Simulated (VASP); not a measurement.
MgPbO2:

```
CELL_PARAMETERS angstrom
-3.42986 3.42986 2.84310
3.42986 -3.42986 2.84310
3.42986 3.42986 -2.84310
ATOMIC_POSITIONS crystal
Mg 0.75000 0.75000 0.00000
Mg 0.25000 0.25000 0.00000
Pb 0.25000 0.75000 0.50000
Pb 0.75000 0.25000 0.50000
O 0.17226 0.67226 0.84452
O 0.67226 0.82774 0.50000
O 0.32774 0.17226 0.50000
O 0.82774 0.32774 0.15548
```

```yaml
Program: VASP 6.6.1
Task: relaxation of cell and atoms
Functional: PBEsol
Potentials_or_basis: VASP PAW PBE potentials, release 64 (Mg, Pb_d, O)
Cutoff: 600 eV
k_mesh: 6 × 6 × 6
Occupations: fermi-dirac, width 0.03 eV
Spin: no spin polarisation
```

At the start: pressure 4.9 GPa; volume 16.72 Å³/atom.

Question: Where does the relaxation end?

Answer: Over 21 steps the energy falls by 664.7 meV/atom and the volume is 13.15 Å³/atom (-21.4 %); space group I4/mcm (No. 140, to 0.1 Å) before, P4/mmm (No. 123, to 0.1 Å).

The path:
```tsv
step	energy change (eV)	largest force (eV/Å)	pressure (GPa)	volume (Å³)
1	0.0000	1.6532	4.94	133.78
2	-1.4936	1.4386	-5.89	143.47
3	-1.6379	0.7552	-11.56	150.14
4	-1.6857	1.0163	-9.56	147.53
5	-2.7525	1.0321	-9.98	135.41
6	-3.0250	0.9821	-9.31	128.30
7	-4.1697	1.6130	3.81	107.94
8	-4.1899	1.7197	6.98	105.00
9	-4.9610	0.9807	5.06	103.43
10	-5.1091	0.5222	4.94	102.23
11	-5.2675	0.1814	-2.94	108.22
12	-5.2745	0.2279	-1.71	107.12
13	-5.2990	0.1811	-0.30	105.64
14	-5.3002	0.1665	0.12	105.23
15	-5.3107	0.1120	0.49	104.87
16	-5.3141	0.0558	0.90	104.50
17	-5.3170	0.0034	-0.49	105.69
18	-5.3175	0.0172	-0.11	105.36
19	-5.3178	0.0087	-0.06	105.30
20	-5.3178	0.0097	-0.07	105.31
21	-5.3178	0.0066	0.05	105.20
```

Final structure:
```xyz
8
Lattice="-2.9589 2.9589 3.0040 2.9589 -2.9589 3.0040 2.9589 2.9589 -3.0040" Properties=species:S:1:pos:R:3 pbc="T T T"
Mg    0.0000    0.0000    4.5060
Mg    0.0000    0.0000    1.5020
Pb    2.9589    0.0000    1.5020
Pb    0.0000    2.9589    1.5020
O     4.4372    1.4783    0.0000
O     1.4807    1.4783    3.0040
O     1.4783    1.4807    0.0000
O    -1.4783    1.4807    3.0040
```

Caveat: the volume moved by over 15 % at a fixed basis, so the end points are rough; the PAW data sets were made with another functional, which shifts forces and pressure a little.

The PBEsol cell relaxation behind this (8 atoms in its input) took 41 min on one MPI rank of virtual AMD Turin. Command: `mpirun -np 1 vasp_std > vasp.out`. The host was shared, so the time is rough.
